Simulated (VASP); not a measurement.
Set up this calculation in VASP 6.6.1, as the native input.

- Task: single point
- Functional: PBEsol
- Potentials or basis: VASP PAW PBE potentials, release 64 (La)
- Cutoff: 520 eV
- k mesh: 14 × 14 × 14
- Occupations: fermi-dirac, width 0.08 eV
- Spin: no spin polarisation
- Dipole correction: no
- Further INCAR settings: ALGO = Normal; EDIFF = 1e-06; NBANDS = 12

The structure of La lies in POSCAR:

```
La
1.0
   -1.9765889659      1.9765889659      1.9765889659
    1.9765889659     -1.9765889659      1.9765889659
    1.9765889659      1.9765889659     -1.9765889659
La
1
Direct
    0.0000000000      0.0000000000      0.0000000000
```

This isn't the form of La at room conditions, which is double hcp.

One way to write it, as run:

INCAR

```
SYSTEM = La
ALGO = Normal
EDIFF = 1E-6
ENCUT = 520
GGA = PS
ISIF = 2
ISMEAR = -1
LASPH = .True.
LCHARG = .False.
LREAL = .False.
LWAVE = .False.
NBANDS = 12
NELM = 60
PREC = Accurate
SIGMA = 0.08
```

KPOINTS

```
k-points
0
Gamma
  14 14 14
  0 0 0
```

Potentials or basis: VASP PAW PBE potentials, release 64 (La).

Launch:

```console
$ cat potpaw_PBE.64/La/POTCAR > POTCAR
$ mpirun -np 1 vasp_std > vasp.out
```

It gave:

* Pressure: 4.1 GPa
* Band gap on the k mesh: zero (an odd number of electrons rules out a gap without spin polarisation)

Caveat: the cell stands under pressure; the PAW data sets were made with another functional, which shifts forces and pressure a little; spin-orbit coupling is left out, which moves the levels of the heavy elements.

It took 17 s on 1 thread of Intel Xeon 8481C, with other jobs on the host, peak memory 0.2 GiB.
